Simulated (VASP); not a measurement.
Here is a VASP 6.6.1 calculation.

The input POSCAR:

```
AlN
1.0
    3.1297569564      0.0000000289      0.0000000000
   -1.5648785032      2.7104490175      0.0000000000
    0.0000000000      0.0000000000      5.0174032965
Al N
2 2
Direct
    0.6671048052      0.3329323772      0.5000247805
    0.3329323765      0.6671048052      1.0000247803
    0.6639230872      0.3360397293      0.8799752191
    0.3360397286      0.6639230872      0.3799752193
```

The input INCAR.step1:

```
SYSTEM = AlN
  ALGO = Normal
  EDIFF = 1E-5
  ENCUT = 580
  GGA = PE
  GGA_COMPAT = .FALSE.
  ISIF = 2
  ISMEAR = -1
  KPAR = 4
  LASPH = .TRUE.
  LCHARG = .FALSE.
  LREAL = .FALSE.
  LWAVE = .TRUE.
  NBANDS = 16
  NELM = 120
  PREC = Accurate
  SIGMA = 0.01
```

INCAR.step2

```
SYSTEM = AlN
  AEXX = 0.1
  ALGO = Normal
  EDIFF = 1E-6
  ENCUT = 580
  GGA_COMPAT = .FALSE.
  ISIF = 2
  ISMEAR = -1
  ISTART = 1
  KPAR = 4
  LASPH = .TRUE.
  LCHARG = .FALSE.
  LHFCALC = .TRUE.
  LMIXTAU = .TRUE.
  LREAL = .FALSE.
  LWAVE = .FALSE.
  METAGGA = R2SCAN
  NBANDS = 16
  NELM = 120
  PREC = Accurate
  PRECFOCK = Normal
  SIGMA = 0.01
```

The input KPOINTS:

```
k-points
0
G
  8 8 4
  0 0 0
```

Potentials or basis: VASP PAW PBE potentials, release 64 (Al, N).

Run with:

```sh
$ cat potpaw_PBE.64/Al/POTCAR potpaw_PBE.64/N/POTCAR > POTCAR
$ cp INCAR.step1 INCAR
$ mpirun -np 4 vasp_std > vasp.out
$ cp INCAR.step2 INCAR
$ mpirun -np 4 vasp_std > vasp.out
```

(1) Predict the pressure.

(2) Estimate the band gap on the k mesh.

(3) What does it give for the largest force?

## Answers

(1) -6.1 GPa.

(2) 5.46 eV.

(3) 0.235 eV/Å.

Caveat: the cell stands under tension; the PAW data sets were made with another functional, which shifts forces and pressure a little.

Run time: the r2SCANh single point behind this (4 atoms in its input) took 79 min of wall time on 4 MPI ranks of Intel Xeon Platinum 8488C (Sapphire Rapids). The host was shared with other jobs, which can slow a run.
